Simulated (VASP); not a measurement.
# CoMo (P-6m2) in VASP: notebook

CoMo is run at these levels: LDA; tasks: single point.

All numbers are computed with VASP 6.6.1; they aren't measurements. Logs are shortened: lines on timing, memory, paths and dates and some standing lists are left out, and cuts for length are marked.

## 1. The cell of the first run

It takes space group P-6m2 (No. 187, hexagonal). Conventional cell: a = 2.695 Å, b = 2.695 Å, c = 4.184 Å, α = 90.00°, β = 90.00°, γ = 120.00°. Co (site symmetry -6m2) has 6 Mo at 2.61 Å and 6 Co at 2.69 Å within 3.4 Å. Within 3.4 Å of Mo (site symmetry -6m2) lie 6 Co at 2.61 Å and 6 Mo at 2.69 Å.

## 2. Single point, LDA

The input, INCAR:

```
  PREC = Accurate
  ENCUT = 690
  EDIFF = 1E-6
  ISMEAR = -1
  SIGMA = 0.05
  LREAL = F
  LASPH = T
  NELM = 120
  ALGO = Normal
  ISIF = 2
  LWAVE = F
  LCHARG = F
  NBANDS = 22
  GGA_COMPAT = F
```

The input, KPOINTS:

```
regular mesh
0
Gamma
  14 14 8
```

The input, POSCAR:

```
CoMo
1.0
    2.6949279053      0.0000000000      0.0000000000
   -1.3474639526      2.3338760273      0.0000000000
    0.0000000000      0.0000000000      4.1836180000
Co Mo
1 1
Direct
    0.6666666667      0.3333333333      0.5000000000
    0.3333333333      0.6666666667      0.0000000000
```

Potentials or basis: VASP PAW LDA potentials, release 64 (Co_sv, Mo_sv).

Command:

```bash
$ cat potpaw_LDA.64/Co_sv/POTCAR potpaw_LDA.64/Mo_sv/POTCAR > POTCAR
$ mpirun -np 1 vasp_std > vasp.out
```

OUTCAR:

```text
PREC = Accurate
   ENCUT = 690
   EDIFF = 1E-6
   ISMEAR = -1
   LREAL = F
   LASPH = T
   NELM = 120
   ISIF = 2

 ion  position               nearest neighbor table
   1  0.667  0.333  0.500-   2 2.61   2 2.61   2 2.61   2 2.61   2 2.61   2 2.61
   2  0.333  0.667  0.000-   1 2.61   1 2.61   1 2.61   1 2.61   1 2.61   1 2.61

  LATTYP: Found a hexagonal cell.
 ALAT       =     2.6949279053
 C/A-ratio  =     1.5524044231

  Lattice vectors:

 A1 = (   2.6949279053,   0.0000000000,   0.0000000000)
 A2 = (  -1.3474639526,   2.3338760273,   0.0000000000)
 A3 = (   0.0000000000,   0.0000000000,   4.1836180000)

Analysis of symmetry for initial positions (statically):
=====================================================================
 Subroutine PRICEL returns:
 Original cell was already a primitive cell.

 Routine SETGRP: Setting up the symmetry group for a
 hexagonal supercell.

 Subroutine GETGRP returns: Found 12 space group operations
 (whereof 12 operations were pure point group operations)
 out of a pool of 24 trial point group operations.

The static configuration has the point symmetry D_3h.

Analysis of symmetry for dynamics (positions and initial velocities):
=====================================================================
 Subroutine PRICEL returns:
 Original cell was already a primitive cell.

 Routine SETGRP: Setting up the symmetry group for a
 hexagonal supercell.

 Subroutine GETGRP returns: Found 12 space group operations
 (whereof 12 operations were pure point group operations)
 out of a pool of 24 trial point group operations.

The dynamic configuration has the point symmetry D_3h.

 Subroutine INISYM returns: Found 12 space group operations
 (whereof 12 operations are pure point group operations),
 and found     1 'primitive' translations

----------------------------------------------------------------------------------------

                                     Primitive cell

  volume of cell :      26.3134

  direct lattice vectors                    reciprocal lattice vectors
     2.694927905  0.000000000  0.000000000     0.371067440  0.214235887  0.000000000
    -1.347463953  2.333876027  0.000000000     0.000000000  0.428471773  0.000000000
     0.000000000  0.000000000  4.183618000     0.000000000  0.000000000  0.239027559

  length of vectors
     2.694927905  2.694927905  4.183618000     0.428471773  0.428471773  0.239027559

  position of ions in fractional coordinates (direct lattice)
     0.666666667  0.333333333  0.500000000
     0.333333333  0.666666667  0.000000000

  ion indices of the primitive-cell ions
   primitive index   ion index
                 1           1
                 2           2

----------------------------------------------------------------------------------------

 KPOINTS: regular mesh

Automatic generation of k-mesh.
 Grid dimensions read from file:
 generate k-points for:   14   14    8

 Generating k-lattice:

  Cartesian coordinates                     Fractional coordinates (reciprocal lattice)
     0.026504817  0.015302563  0.000000000     0.071428571  0.000000000  0.000000000
     0.000000000  0.030605127  0.000000000     0.000000000  0.071428571  0.000000000
     0.000000000  0.000000000  0.029878445     0.000000000  0.000000000  0.125000000

  Length of vectors
     0.030605127  0.030605127  0.029878445

  Shift w.r.t. Gamma in fractional coordinates (k-lattice)
     0.000000000  0.000000000  0.000000000

 Subroutine IBZKPT returns following result:
 ===========================================

 Found    120 irreducible k-points:

 Following reciprocal coordinates:
            Coordinates               Weight
  0.000000  0.000000  0.000000      1.000000
  0.071429 -0.000000  0.000000      6.000000
  0.142857 -0.000000  0.000000      6.000000
  0.214286  0.000000  0.000000      6.000000
  0.285714 -0.000000  0.000000      6.000000
  0.357143  0.000000  0.000000      6.000000
[... 16 lines left out ...]
  0.285714  0.285714  0.000000      6.000000
  0.357143  0.285714  0.000000      6.000000
 [... further k-points ...]
   k-points           NKPTS =    120   k-points in BZ     NKDIM =    120   number of bands    NBANDS=     22
   number of dos      NEDOS =    301   number of ions     NIONS =      2
   total plane-waves  NPLWV =  20736
   dimension x,y,z NGX =    24 NGY =   24 NGZ =   36
   dimension x,y,z NGXF=    48 NGYF=   48 NGZF=   72
   ions per type =               1   1
   NGX,Y,Z   is equivalent  to a cutoff of  14.81, 14.81, 14.31 a.u.
   NGXF,Y,Z  is equivalent  to a cutoff of  29.61, 29.61, 28.61 a.u.
 SYSTEM =  unknown system
   PREC   = accura    normal or accurate (medium, high low for compatibility)
   ISTART =      0    job   : 0-new  1-cont  2-samecut
   ICHARG =      2    charge: 1-file 2-atom 10-const
   ISPIN  =      1    spin polarized calculation?
   LNONCOLLINEAR =      F non collinear calculations
   LSORBIT =      F    spin-orbit coupling
   LASPH  =      T    aspherical Exc in radial PAW
   ENCUT  =  690.0 eV  50.71 Ry    7.12 a.u.   5.77  5.77  8.96*2*pi/ulx,y,z
   NELM   =    120;   NELMIN=  2; NELMDL= -5     # of ELM steps
   EDIFF  = 0.1E-05   stopping-criterion for ELM
   LREAL  =      F    real-space projection
   EDIFFG = 0.1E-04   stopping-criterion for IOM
   NSW    =      0    number of steps for IOM
   IBRION =     -1    ionic relax: 0-MD 1-quasi-New 2-CG
   NFREE  =      0    steps in history (QN), initial steepest desc. (CG)
   ISIF   =      2    stress and relaxation
   ISYM   =      2    0-nonsym 1-usesym 2-fastsym
   POTIM  = 0.5000    time-step for ionic-motion
   TEBEG  =    0.0;   TEEND  =   0.0 temperature during run
   PSTRESS=    0.0 pullay stress
   NELECT =      31.0000    total number of electrons
   NUPDOWN=      -1.0000    fix difference up-down
   EMIN   =  10.00;   EMAX   =-10.00  energy-range for DOS
   EFERMI =   0.00;   METHOD = LEGACY
   ISMEAR =    -1;   SIGMA  =   0.05  broadening in eV -4-tet -1-fermi 0-gaus
   EFERMI_NEDOS =   21; number of points for ismear=-14 and -15
   IALGO  =     38    algorithm
   IMIX   =      4    mixing-type and parameters
     AMIX     =   0.40;   BMIX     =  1.00
     AMIX_MAG =   1.60;   BMIX_MAG =  1.00
  volume/ion in A,a.u.               =      13.16        88.79
  Fermi-wavevector in a.u.,A,eV,Ry     =   1.729032  3.267397 40.675328  2.989552
  Thomas-Fermi vector in A             =   2.803854
   LORBIT       =      0    0 simple, 1 ext, 2 COOP (PROOUT), +10 PAW based schemes
   GGA     = CA    functional components
   LHFCALC =     F    Hartree Fock is set to
   AEXX    =    0.0000 exact exchange contribution
   IVDW    =     0    specifies the selected vdW correction
   LEPSILON=     F    determine dielectric tensor
   LRPA    =     F    only Hartree local field effects (RPA)
 non-spin polarized calculation
  energy-cutoff  :      690.00
  volume of cell :       26.31
 maximum number of plane-waves:      1098
 NGX is ok and might be reduce to    24
   NGX = 11   NGY = 11   NGZ = 17

 number of electron      30.9999975 magnetization

 Free energy of the ion-electron system (eV)
  ---------------------------------------------------
  ext. energy  EPLUGINS =         0.00000000
  ---------------------------------------------------
  free energy    TOTEN  =       -19.95304240 eV

  energy without entropy =      -19.93024725  energy(sigma->0) =      -19.94164483

 E-fermi :  11.8997     XC(G=0): -13.9080

 val. band max:       11.8834306125   @ k =   0.4286   0.0714   0.2500
 cond. band min:      11.9016412462   @ k =   0.2857   0.2143   0.3750
 fundamental gap:      0.0182106336
 Fermi energy:        11.8997091330

 k-point     1 :       0.0000    0.0000    0.0000
  band No.  band energies     occupation
      1     -81.8601      2.00000
      2     -48.5940      2.00000
      3     -45.8343      2.00000
      4     -45.5900      2.00000
      5     -45.5900      2.00000
      6     -22.9098      2.00000
[... 14 lines left out ...]
     21      22.2086      0.00000
     22      26.3359      0.00000

 k-point     2 :       0.0714   -0.0000    0.0000
  band No.  band energies     occupation
      1     -81.8595      2.00000
      2     -48.5811      2.00000
      3     -45.8335      2.00000
      4     -45.5954      2.00000
      5     -45.5915      2.00000
      6     -22.8980      2.00000
[... 14 lines left out ...]
     21      22.1954      0.00000
     22      26.7757      0.00000

 k-point     3 :       0.1429   -0.0000    0.0000
  band No.  band energies     occupation
      1     -81.8576      2.00000
      2     -48.5448      2.00000
      3     -45.8312      2.00000
      4     -45.6101      2.00000
      5     -45.5952      2.00000
      6     -22.8648      2.00000
[... 14 lines left out ...]
     21      22.1478      0.00000
     22      27.4937      0.00000

 k-point     4 :       0.2143    0.0000    0.0000
  band No.  band energies     occupation
      1     -81.8550      2.00000
      2     -48.4920      2.00000
      3     -45.8279      2.00000
      4     -45.6314      2.00000
      5     -45.6007      2.00000
      6     -22.8164      2.00000
[... 14 lines left out ...]
     21      22.0372      0.00000
     22      25.6290      0.00000

 k-point     5 :       0.2857   -0.0000    0.0000
  band No.  band energies     occupation
      1     -81.8520      2.00000
      2     -48.4327      2.00000
      3     -45.8242      2.00000
      4     -45.6552      2.00000
      5     -45.6068      2.00000
      6     -22.9739      2.00000
[... 14 lines left out ...]
     21      21.7076      0.00000
     22      23.5683      0.00000

 k-point     6 :       0.3571    0.0000    0.0000
  band No.  band energies     occupation
      1     -81.8493      2.00000
      2     -48.3787      2.00000
      3     -45.8210      2.00000
      4     -45.6765      2.00000
      5     -45.6122      2.00000
      6     -23.2761      2.00000
[... 14 lines left out ...]
     21      21.1193      0.00000
     22      22.6105      0.00000

 k-point     7 :       0.4286    0.0000    0.0000
  band No.  band energies     occupation
      1     -81.8475      2.00000
      2     -48.3410      2.00000
      3     -45.8189      2.00000
      4     -45.6910      2.00000
      5     -45.6160      2.00000
      6     -23.4807      2.00000
[... 324 lines left out ...]
      6     -23.1778      2.00000
[... 14 lines left out ...]
     21      22.2198      0.00000
     22      22.2677      0.00000

 k-point    21 :       0.2857    0.2143    0.0000
  band No.  band energies     occupation
      1     -81.8468      2.00000
      2     -48.3277      2.00000
      3     -45.8181      2.00000
      4     -45.6781      2.00000
      5     -45.6356      2.00000
      6     -23.2890      2.00000
[... 14 lines left out ...]
     21      21.3529      0.00000
     22      23.5961      0.00000

 k-point    22 :       0.3571    0.2143    0.0000
  band No.  band energies     occupation
      1     -81.8458      2.00000
      2     -48.3070      2.00000
      3     -45.8170      2.00000
      4     -45.6820      2.00000
      5     -45.6420      2.00000
      6     -23.3429      2.00000
[... 14 lines left out ...]
     21      20.7584      0.00000
     22      24.5452      0.00000

 k-point    23 :       0.2857    0.2857    0.0000
  band No.  band energies     occupation
      1     -81.8457      2.00000
      2     -48.3041      2.00000
      3     -45.8167      2.00000
      4     -45.6762      2.00000
      5     -45.6492      2.00000
      6     -23.2563      2.00000
[... 14 lines left out ...]
     21      19.8217      0.00000
     22      25.0996      0.00000

 k-point    24 :       0.3571    0.2857    0.0000
  band No.  band energies     occupation
      1     -81.8453      2.00000
      2     -48.2956      2.00000
      3     -45.8162      2.00000
      4     -45.6726      2.00000
      5     -45.6566      2.00000
      6     -23.2058      2.00000
[... 14 lines left out ...]
     21      19.3985      0.00000
     22      25.9756      0.00000

 [... further k-points ...]

------------------------ aborting loop because EDIFF is reached ----------------------------------------

  FORCE on cell =-STRESS in cart. coord.  units (eV):
  Direction    XX          YY          ZZ          XY          YZ          ZX
  --------------------------------------------------------------------------------------
  -------------------------------------------------------------------------------------
  Total       -2.0824635     -2.0824635     -2.1545017     -0.0000000      0.0000000     -0.0000000
  in kB     -126.7975969   -126.7975969   -131.1838808     -0.0000000      0.0000000     -0.0000000
  external PRESSURE =    -128.2596916 kB  Pullay stress =       0.0000000 kB

 VOLUME and BASIS-vectors are now :
 -----------------------------------------------------------------------------
  energy-cutoff  :      690.00
  volume of cell :       26.31
      direct lattice vectors                 reciprocal lattice vectors
     2.694927905  0.000000000  0.000000000     0.371067440  0.214235887  0.000000000
    -1.347463953  2.333876027  0.000000000     0.000000000  0.428471773  0.000000000
     0.000000000  0.000000000  4.183618000     0.000000000  0.000000000  0.239027559

 POSITION                                       TOTAL-FORCE (eV/Angst)
 -----------------------------------------------------------------------------------
      1.34746      0.77796      2.09181         0.000000     -0.000000      0.000000
     -0.00000      1.55592      0.00000        -0.000000      0.000000      0.000000
 -----------------------------------------------------------------------------------
    total drift:                               -0.000000      0.000000      0.000000

  FREE ENERGIE OF THE ION-ELECTRON SYSTEM (eV)
  ---------------------------------------------------
  free  energy   TOTEN  =       -19.9530424023 eV

  energy  without entropy=      -19.9302472479  energy(sigma->0) =      -19.94164483
```

Wall time 1.7 min (1 thread of Intel Xeon Platinum 8259CL at 2.50GHz (Skylake/Cascade Lake), shared host); peak memory 0.22 GiB.

Results:

| Quantity | Value |
| --- | --- |
| Free energy | -19.9530 eV |
| Pressure | -12.8 GPa |
| Band gap on the k mesh | zero (an odd number of electrons rules out a gap without spin polarisation) |

Levels at points of the mesh, in eV from the Fermi level:
| k point | band 13 | band 14 | band 15 | band 16 | band 17 | band 18 | band 19 | band 20 |
| --- | --- | --- | --- | --- | --- | --- | --- | --- |
| (0.00, 0.00, 0.00) | -1.23 | -0.94 | -0.94 | -0.46 | -0.46 | 1.49 | 2.89 | 2.89 |
| (0.50, 0.00, 0.00) | -1.46 | -1.13 | -0.73 | 0.12 | 2.71 | 2.83 | 4.97 | 7.36 |
| (0.00, 0.00, 0.50) | -1.55 | -1.53 | -1.53 | -1.52 | 0.45 | 0.45 | 2.84 | 2.84 |
| (0.50, 0.00, 0.50) | -1.00 | -0.21 | 0.07 | 1.20 | 1.96 | 2.15 | 4.17 | 4.98 |

Caveat: the cell stands under tension; the run has no spin polarisation.

(Continued in part 2 of 2.)
